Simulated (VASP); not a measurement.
Input of a VASP 6.6.1 run:

The input INCAR:

```
  PREC = Accurate
  ENCUT = 600
  EDIFF = 1E-7
  ISMEAR = 0
  SIGMA = 0.1
  LREAL = False
  LASPH = True
  NELM = 200
  ALGO = Normal
  ISIF = 3
  LWAVE = False
  LCHARG = False
  GGA = PE
  IBRION = 2
  NSW = 100
  EDIFFG = -0.01
  GGA_COMPAT = False
  NELMIN = 4
  LMAXMIX = 6
```

The input KPOINTS:

```
Automatic mesh
0
Gamma
  6 6 12
```

Contents of POSCAR:

```
Pr4O
1.0
    6.5282586386      0.0000000000      0.0000000000
    0.0000000000      6.5282586386      0.0000000000
    0.0000000000      0.0000000000      3.2919306213
Pr O
4 1
Direct
    0.7427103164      0.7427103164      0.5000000000
    0.2572896836      0.2572896836      0.5000000000
    0.2572896836      0.7427103164      0.5000000000
    0.7427103164      0.2572896836      0.5000000000
    0.5000000000      0.5000000000      0.0000000000
```

Potentials or basis: VASP PAW PBE potentials, release 64 (Pr_3, O), 4f in core.

Launch:

```console
$ cat potpaw_PBE.64/Pr_3/POTCAR potpaw_PBE.64/O/POTCAR > POTCAR
$ mpirun -np 1 vasp_std > vasp.out
```

Q: What does it give for the space group after relaxing (to 0.1 Å)?

A: P4/mmm (No. 123).

Q: What does it give for the relaxed cell?

A: a = 6.544 Å, b = 6.544 Å, c = 3.273 Å, α = 90.00°, β = 90.00°, γ = 90.00°.

Q: What does it give for the relaxed volume?

A: 28.04 Å³/atom.

Forces in eV/Å, atoms in the order of the input:
```
Pr  -0.006 -0.006  0.000
Pr   0.006  0.006  0.000
Pr   0.006 -0.006  0.000
Pr  -0.006  0.006  0.000
O    0.000  0.000  0.000
```

Caveat: spin-orbit coupling is left out, which moves the levels of the heavy elements; the 4f electrons are frozen in the core, so they carry no moment and show no levels; the run has no spin polarisation. Spin polarisation is off, so any magnetic state and its effect on volume and gap are missing.

Run time: the PBE cell relaxation behind this (5 atoms in its input) took 19 min of wall time on one MPI rank of Intel Xeon 6975P-C (Granite Rapids). The host was shared, so the time is rough.
